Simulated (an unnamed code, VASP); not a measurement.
Two plane-wave programs on Os3N

INCAR

```
PREC = Accurate
ENCUT = 600
EDIFF = 1E-6
ISMEAR = 0
SIGMA = 0.1
LREAL = False
LASPH = True
NELM = 80
ALGO = Normal
ISIF = 3
LWAVE = False
LCHARG = False
GGA = PE
IBRION = 2
NSW = 90
EDIFFG = -0.04
```

File KPOINTS:

```
regular mesh
0
Gamma
  6 6 4
```

POSCAR

```
Os3N
1.0
    5.1568584809      0.0000000000      0.0000000000
   -2.5784292405      4.4659704482      0.0000000000
    0.0000000000      0.0000000000      4.1391745946
Os N
6 2
Direct
    0.8330000000      0.6660000000      0.2500000000
    0.1670000000      0.8330000000      0.7500000000
    0.3340000000      0.1670000000      0.2500000000
    0.1670000000      0.3340000000      0.7500000000
    0.8330000000      0.1670000000      0.2500000000
    0.6660000000      0.8330000000      0.7500000000
    0.3333333333      0.6666666667      0.2500000000
    0.6666666667      0.3333333333      0.7500000000
```

Input for the unnamed code:

```yaml
crystal:
  lattice:
    - [5.1568584809, 0.0, 0.0]
    - [-2.5784292405, 4.4659704482, 0.0]
    - [0.0, 0.0, 4.1391745946]
  atoms:
    - { symbol: Os, position: [0.833, 0.666, 0.25] }
    - { symbol: Os, position: [0.167, 0.833, 0.75] }
    - { symbol: Os, position: [0.334, 0.167, 0.25] }
    - { symbol: Os, position: [0.167, 0.334, 0.75] }
    - { symbol: Os, position: [0.833, 0.167, 0.25] }
    - { symbol: Os, position: [0.666, 0.833, 0.75] }
    - { symbol: "N", position: [0.3333333333, 0.6666666667, 0.25] }
    - { symbol: "N", position: [0.6666666667, 0.3333333333, 0.75] }
basis:
  ecutwfc: 420
kpoints:
  mp_grid: { grid: [6, 6, 4] }
hamiltonian:
  xc: pbe
scf:
  occupations: { method: gaussian, width: 0.1 }
  lower_state_search: "off"
output:
  forces: true
  stress: true
  eigenvalues: true
relax:
  adjacent_minimum: "off"
  f_tol: 0.04
  max_steps: 70
  cell: { stress_tol: 0.4 }
```

Alike in both runs: task relaxation of cell and atoms; functional PBE; k mesh 6 × 6 × 4; occupations gaussian, width 0.1 eV; no spin polarisation.

```csv
,VASP,unnamed code
version,VASP 6.6.1,unnamed code
potentials or method,"VASP PAW PBE potentials, release 64 (Os, N)","scalar-relativistic, plane waves, PAW"
plane-wave cutoff (eV),600,420
valence electrons in the cell,58,106
```

The unnamed code gave:

```
gap on the k mesh at the Fermi level, each at its own relaxed structure (eV)  : none
relaxed volume (Å³/atom)                                                      : 13.40
relaxed length of the cell vector where the two differ most in proportion (Å) : 6.788
```

**Question.** Which values does VASP return?

**Answer.** gap on the k mesh at the Fermi level, each at its own relaxed structure (eV): none; relaxed volume (Å³/atom): 13.35; relaxed length of the cell vector where the two differ most in proportion (Å): 6.766.

A gap of «none» marks a metal or a gap that the smearing closes. VASP's potentials hold 58 valence electrons a cell and the unnamed code's 106, so a difference there can come from the potentials and not from the codes.

The k mesh is coarse, so the values compare programs but aren't converged. Neither program's run includes spin-orbit coupling.

Run times:

|  | unnamed code | VASP |
| --- | --- | --- |
| wall time | 136 s | not given |
| run on | 1 thread | 1 core |
| processor | Arm Neoverse V2 | virtual AMD Turin |
| launch command | `dft run input.yaml --threads 1 --pin off --max-ram 2560MiB --backend cpu --events-out ev --progress --plain --runs-dir out` | `mpirun -np 1 vasp_std > vasp.out` |

Each time is that of a single run on a host shared with other jobs, which can slow it. The unnamed code's time covers its whole relaxation, of 20 steps. The unnamed code was a development build. These times show the scale of the cost.
